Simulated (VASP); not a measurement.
Input of a VASP 6.6.1 run:

The input INCAR:

```
PREC     = Accurate       # precision mode
ENCUT    = 500            # plane-wave cutoff, eV
EDIFF    = 1E-8           # SCF threshold, eV
ISMEAR   = 0              # smearing method
SIGMA    = 0.01           # smearing width, eV
LREAL    = F              # projectors in reciprocal space
LASPH    = T              # aspherical terms in the spheres
NELM     = 120            # most SCF steps
ALGO     = Normal         # electronic algorithm
ISIF     = 3              # what is computed and relaxed
LWAVE    = F              # write WAVECAR
LCHARG   = F              # write CHGCAR
GGA      = CA             # functional
NBANDS   = 17             # bands
IBRION   = 6              # ionic algorithm
NFREE    = 2            
POTIM    = 0.015          # step
NSW      = 1              # ionic steps
GGA_COMPAT= F
```

KPOINTS

```
regular mesh
0
Gamma
  8 8 8
```

The input POSCAR:

```
TlBr
1.0
    3.7780000000      0.0000000000      0.0000000000
    0.0000000000      3.7780000000      0.0000000000
    0.0000000000      0.0000000000      3.7780000000
Tl Br
1 1
Direct
    0.0000000000      0.0000000000      0.0000000000
    0.5000000000      0.5000000000      0.5000000000
```

Potentials or basis: VASP PAW LDA potentials, release 64 (Tl_d, Br).

Command:

```bash
$ cat potpaw_LDA.64/Tl_d/POTCAR potpaw_LDA.64/Br/POTCAR > POTCAR
$ mpirun -np 1 vasp_std > vasp.out
```

Task: What does it give for the elastic constants C11, C12, C44?

Result: 60, 35, 19 GPa.

Task: Estimate the Voigt bulk modulus.

Result: 43 GPa.

Task: What does it give for the highest phonon frequency at Γ, LO-TO splitting left out?

Result: 61 cm⁻¹.

Elastic tensor in Voigt notation (GPa, in the Cartesian axes of the cell as first typed):
```
60 35 35  0  0  0
35 60 35  0  0  0
35 35 60  0  0  0
 0  0  0 19  0  0
 0  0  0  0 19  0
 0  0  0  0  0 19
```

Pressure term: the cell is under a pressure of 1.9 GPa, the mean of the first three numbers on OUTCAR's first "in kB" line. By the convention of its IBRION = 6 tables, VASP leaves the pressure out of the nine constants of the upper-left block (C11, C12, …, C33). The slopes of stress against strain, which give the moduli and decide stability, include it. So 1.9 GPa was added to those nine, and the others, such as C44, are unchanged. That makes C11 60 GPa in place of 58, and the Voigt bulk modulus 43 GPa in place of 41.

Caveat: the cell is under stress, which shifts elastic constants.

The LDA elastic-constant run behind this (2 atoms in its input) took 6.2 min on one MPI rank of Intel Xeon Platinum 8488C (Sapphire Rapids). The host was shared with other jobs, which can slow a run.
